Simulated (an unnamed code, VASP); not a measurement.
# ZnCu2 in VASP and in the unnamed code

INCAR

```
ALGO = Normal
EDIFF = 1E-6
ENCUT = 520
GGA = CA
ISIF = 2
ISMEAR = 1
LASPH = True
LCHARG = False
LREAL = False
LWAVE = False
NBANDS = 24
NELM = 100
PREC = Accurate
SIGMA = 0.1
```

The input KPOINTS:

```
k-points
0
Gamma
  9 8 3
```

Contents of POSCAR:

```
ZnCu2
1.0
    2.6320600000     -0.0193700000      0.0619800000
   -1.3328100000      2.3097100000     -0.0212900000
    0.1509500000      0.0272700000      6.5212800000
Zn Cu
1 2
Direct
    0.9553100000      0.9979800000      0.0302200000
    0.3674487904      0.7276894667      0.6782428465
    0.6582300000      0.3259900000      0.3368000000
```

Input for the unnamed code:

```yaml
crystal:
  lattice:
    - [2.63206, -0.01937, 0.06198]
    - [-1.33281, 2.30971, -0.02129]
    - [0.15095, 0.02727, 6.52128]
  atoms:
    - { symbol: Zn, position: [0.95531, 0.99798, 0.03022] }
    - { symbol: Cu, position: [0.3674487903518172, 0.7276894667052657, 0.6782428465454864] }
    - { symbol: Cu, position: [0.65823, 0.32599, 0.3368] }
basis:
  ecutwfc: 540.0
  xc_grid: 2
kpoints:
  mp_grid:
    grid: [9, 8, 3]
hamiltonian:
  xc: lda
scf:
  convergence:
    dr2_threshold: 1.0e-09
  occupations:
    method: cold
  eigensolver:
    kind: davidson
    full_accuracy: true
output:
  forces: true
  stress: true
```

Alike in both runs: task single point; functional LDA; k mesh 9 × 8 × 3; no spin polarisation.

```csv
,VASP,unnamed code
version,VASP 6.6.1,unnamed code
potentials or method,"VASP PAW LDA potentials, release 64 (Zn, Cu), cutoff 520 eV","plane waves, PAW"
occupations,"methfessel-paxton of order 1, width 0.1 eV",cold
valence electrons in the cell,34,50
```

```csv
,VASP,unnamed code,unnamed code less VASP
pressure (GPa),-13.2,-14.0,-0.84
"traceless stress, the component that is largest in VASP (GPa)",-1.64,-1.71,-0.074
rms of the force components (eV/Å),0.399,0.388,-0.0109
```

LDA's correlation is that of Perdew and Zunger in VASP and of Perdew and Wang (1992) in the unnamed code. Atom by atom the forces differ by 0.011 eV/Å (rms over components). VASP's potentials hold 34 valence electrons a cell and the unnamed code's 50, so a difference there can come from the potentials and not from the codes. The unnamed code's warnings: stress scf threshold loose.

How long it took:

- unnamed code: 22 s of wall time on 1 thread of an Intel Xeon 6975P-C (Granite Rapids).

Each run was timed once on a host shared with other jobs, which can slow it. A time includes anything else that the run computed. The unnamed code was a development build. These times show the scale of the cost.
